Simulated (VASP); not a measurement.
Set up this calculation in VASP 6.6.1, as the native input.

```yaml
Task: single point
Functional: r2SCAN
Potentials_or_basis: VASP PAW PBE potentials, release 64 (Y_sv, La, N)
Cutoff: 520 eV
k_mesh: 12 × 12 × 4
Occupations: gaussian, width 0.01 eV
Spin: no spin polarisation
Dipole_correction: no
Further_INCAR_settings: ALGO = Normal; EDIFF = 1e-06; NBANDS = 42
```

Crystal: LaY3N4.

```
Y La N
1.0
     4.04653    0.00000    0.00000
    -2.02326    3.50440    0.00000
     0.00000    0.00000   10.36725
Y La N
3 1 4
Direct
  0.33333 0.66667 0.99379
  0.33333 0.66667 0.46611
  0.66667 0.33333 0.22791
  0.66667 0.33333 0.72484
  0.33333 0.66667 0.21422
  0.33333 0.66667 0.69145
  0.66667 0.33333 0.45137
  0.66667 0.33333 0.98030
```

These files were run (other wordings do the same):

POSCAR

```
LaY3N4
1.0
    4.0465295269      0.0000000000      0.0000000000
   -2.0232647635      3.5043973675      0.0000000000
    0.0000000000      0.0000000000     10.3672487984
Y La N
3 1 4
Direct
    0.3333333333      0.6666666667     -0.0062098654
    0.3333333333      0.6666666667      0.4661072733
    0.6666666667      0.3333333333      0.2279144643
    0.6666666667      0.3333333333      0.7248399402
    0.3333333333      0.6666666667      0.2142246223
    0.3333333333      0.6666666667      0.6914540041
    0.6666666667      0.3333333333      0.4513656129
    0.6666666667      0.3333333333      0.9803039481
```

INCAR.step1

```
SYSTEM = LaY3N4
PREC     = Accurate       ! precision mode
ENCUT    = 520            ! plane-wave cutoff, eV
ISMEAR   = 0              ! smearing method
SIGMA    = 0.01           ! smearing width, eV
LREAL    = .FALSE.        ! projectors in reciprocal space
LASPH    = .TRUE.         ! aspherical terms in the spheres
NELM     = 100            ! most SCF steps
NBANDS   = 42             ! bands
GGA      = PE             ! functional
ALGO     = Normal         ! electronic algorithm
EDIFF    = 1E-4           ! SCF threshold, eV
LWAVE    = .TRUE.         ! write WAVECAR
LCHARG   = .FALSE.        ! write CHGCAR
```

INCAR.step2

```
SYSTEM = LaY3N4
PREC     = Accurate       ! precision mode
ENCUT    = 520            ! plane-wave cutoff, eV
EDIFF    = 1E-6           ! SCF threshold, eV
ISMEAR   = 0              ! smearing method
SIGMA    = 0.01           ! smearing width, eV
LREAL    = .FALSE.        ! projectors in reciprocal space
LASPH    = .TRUE.         ! aspherical terms in the spheres
NELM     = 100            ! most SCF steps
ALGO     = Normal         ! electronic algorithm
ISIF     = 2              ! what is computed and relaxed
LWAVE    = .FALSE.        ! write WAVECAR
LCHARG   = .FALSE.        ! write CHGCAR
METAGGA  = R2SCAN         ! meta-GGA
LMIXTAU  = .TRUE.       
NBANDS   = 42             ! bands
ISTART   = 1
```

KPOINTS

```
Automatic mesh
0
G
  12 12 4
  0 0 0
```

Potentials or basis: VASP PAW PBE potentials, release 64 (Y_sv, La, N).

Run with:

```console
$ cat potpaw_PBE.64/Y_sv/POTCAR potpaw_PBE.64/La/POTCAR potpaw_PBE.64/N/POTCAR > POTCAR
$ cp INCAR.step1 INCAR
$ mpirun -np 1 vasp_std > vasp.out
$ cp INCAR.step2 INCAR
$ mpirun -np 1 vasp_std > vasp.out
```

Results of the run:

```
Pressure               : -0.1 GPa
Largest force          : 0.029 eV/Å
Band gap on the k mesh : 1.88 eV (least direct gap 2.02 eV)
```

Caveat: the PAW data sets were made with another functional, which shifts forces and pressure a little; spin-orbit coupling is left out, which moves the levels of the heavy elements.

Wall time 50 min on 1 thread of Intel(R) Xeon(R) Platinum 8259CL CPU @ 2.50GHz (Skylake/Cascade Lake) (shared host), peak memory 0.58 GiB.
